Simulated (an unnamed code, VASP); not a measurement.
# ZrO2: VASP beside the unnamed code

File INCAR:

```
SYSTEM = ZrO2
  PREC = Accurate
  ENCUT = 600
  EDIFF = 1E-6
  ISMEAR = 0
  SIGMA = 0.024
  LREAL = .FALSE.
  LASPH = .TRUE.
  NELM = 120
  ALGO = Normal
  ISIF = 2
  LWAVE = .FALSE.
  LCHARG = .FALSE.
  GGA = PE
  NBANDS = 19
  GGA_COMPAT = .FALSE.
```

The input KPOINTS:

```
Automatic mesh
0
G
  9 9 9
  0 0 0
```

File POSCAR:

```
ZrO2
1.0
    0.0000000000      2.5450727058      2.5450727058
    2.5450727058      0.0000000000      2.5450727058
    2.5450727058      2.5450727058      0.0000000000
Zr O
1 2
Direct
    0.0000000000      0.0000000000      0.0000000000
    0.7500000000      0.7500000000      0.7500000000
    0.2500000000      0.2500000000      0.2500000000
```

Contents of input.yaml:

```yaml
crystal:
  lattice:
    - [0.0, 2.5450727058, 2.5450727058]
    - [2.5450727058, 0.0, 2.5450727058]
    - [2.5450727058, 2.5450727058, 0.0]
  atoms:
    - { symbol: Zr, position: [0.0, 0.0, 0.0] }
    - { symbol: O, position: [0.75, 0.75, 0.75] }
    - { symbol: O, position: [0.25, 0.25, 0.25] }
hamiltonian:
  xc: pbe
  pseudopotentials: { kind: paw }
kpoints:
  mp_grid: { grid: [9, 9, 9] }
scf:
  occupations: { method: gaussian, width: 0.024 }
output:
  forces: true
  stress: true
  eigenvalues: true
```

Alike in both runs: task single point; functional PBE; k mesh 9 × 9 × 9; occupations gaussian, width 0.024 eV; no spin polarisation.

|  | VASP | unnamed code |
| --- | --- | --- |
| version | VASP 6.6.1 | unnamed code |
| potentials or method | VASP PAW PBE potentials, release 64 (Zr_sv, O) | unnamed-code PAW |
| plane-wave cutoff (eV) | 600 | 420 |
| valence electrons in the cell | 24 | 24 |

VASP gave:

- gap on the k mesh at the Fermi level (eV): 3.40
- least direct gap on the mesh (eV): 3.88
- pressure (GPa): 3.8

Estimate the unnamed code's values.

gap on the k mesh at the Fermi level (eV): 3.41; least direct gap on the mesh (eV): 3.89; pressure (GPa): 3.7.

Noted on the unnamed code's run: odd divisions of the mesh miss points on the zone boundary, where band edges often lie, so the gap on the mesh can be too wide.

How long it took:

- unnamed code: 0.39 s of wall time on 2 threads of an AMD EPYC 9R45 (Zen 5), started by `dft run input.yaml --threads 2 --pin off --max-ram 5632MiB --backend cpu --events-out ev --progress --plain --runs-dir out`.

Each run was timed once on a shared host, so it is rough. A run may also have computed things that aren't shown. The unnamed code was a development build. These times show the scale of the cost.
